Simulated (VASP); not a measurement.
Input of a VASP 6.6.1 run:

Contents of INCAR:

```
ALGO = Normal
EDIFF = 1E-6
ENCUT = 600
GGA = PE
GGA_COMPAT = F
ISIF = 2
ISMEAR = 0
ISPIN = 2
LASPH = T
LCHARG = F
LMAXMIX = 4
LORBIT = 11
LREAL = F
LWAVE = F
MAGMOM = 0.86 0.24
NBANDS = 19
NELM = 200
PREC = Accurate
SIGMA = 0.05
```

File KPOINTS:

```
k-points
0
Gamma
  7 7 7
```

Contents of POSCAR:

```
NiO
1.0
    2.5046153800      0.0000000000      0.0000000000
    0.0000000000      2.5046153800      0.0000000000
    0.0000000000      0.0000000000      2.5046153800
Ni O
1 1
Direct
    0.0000000000      0.0000000000      0.0000000000
    0.5000000000      0.5000000000      0.5000000000
```

Potentials or basis: VASP PAW PBE potentials, release 64 (Ni, O).

The run is started by

```bash
$ cat potpaw_PBE.64/Ni/POTCAR potpaw_PBE.64/O/POTCAR > POTCAR
$ mpirun -np 1 vasp_std > vasp.out
```

(1) Estimate the pressure.

(2) Estimate the site moments.

(3) Predict the net moment.

Results:

(1) 25.4 GPa.

(2) Ni +0.75; O +0.20 μB.

(3) 0.96 μB per cell.

Caveat: the cell stands under pressure; a cell with one magnetic atom can't hold antiferromagnetic order, which such compounds often take.

Cost: the PBE single point behind this (2 atoms in its input) took 17 s on one MPI rank of Intel Xeon 8481C. The host was shared with other jobs, which can slow a run.
